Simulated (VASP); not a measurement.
A run of VASP 6.6.1:

The input INCAR:

```
ALGO = Normal
EDIFF = 1E-7
EDIFFG = -0.04
ENCUT = 500
GGA = PE
GGA_COMPAT = False
IBRION = 2
ISIF = 3
ISMEAR = 0
LASPH = True
LCHARG = False
LREAL = False
LWAVE = False
NELM = 120
NELMIN = 4
NSW = 90
PREC = Accurate
SIGMA = 0.1
```

The input KPOINTS:

```
k-points
0
Gamma
  8 6 6
```

POSCAR

```
B
1.0
    2.1623384700      0.0000000000      0.0000000000
    0.0000000000      3.0068145500      0.0000000000
    0.0000000000      0.0000000000      2.8239730000
B
2
Direct
    0.0000000000      0.0000000000      0.8788037000
    0.5000000000      0.5000000000      0.1211963000
```

Potentials or basis: VASP PAW PBE potentials, release 64 (B).

Command:

```bash
$ cat potpaw_PBE.64/B/POTCAR > POTCAR
$ mpirun -np 1 vasp_std > vasp.out
```

Hardware: 1 thread of Intel Xeon 8481C, with other jobs on the host.

**Question.** Estimate the wall time of this run.

**Answer.** Run time: 56 s on 1 thread of Intel Xeon 8481C, on a shared host, peak memory 0.12 GiB. Counts: scf iterations 123, k points 80, ion steps 18.
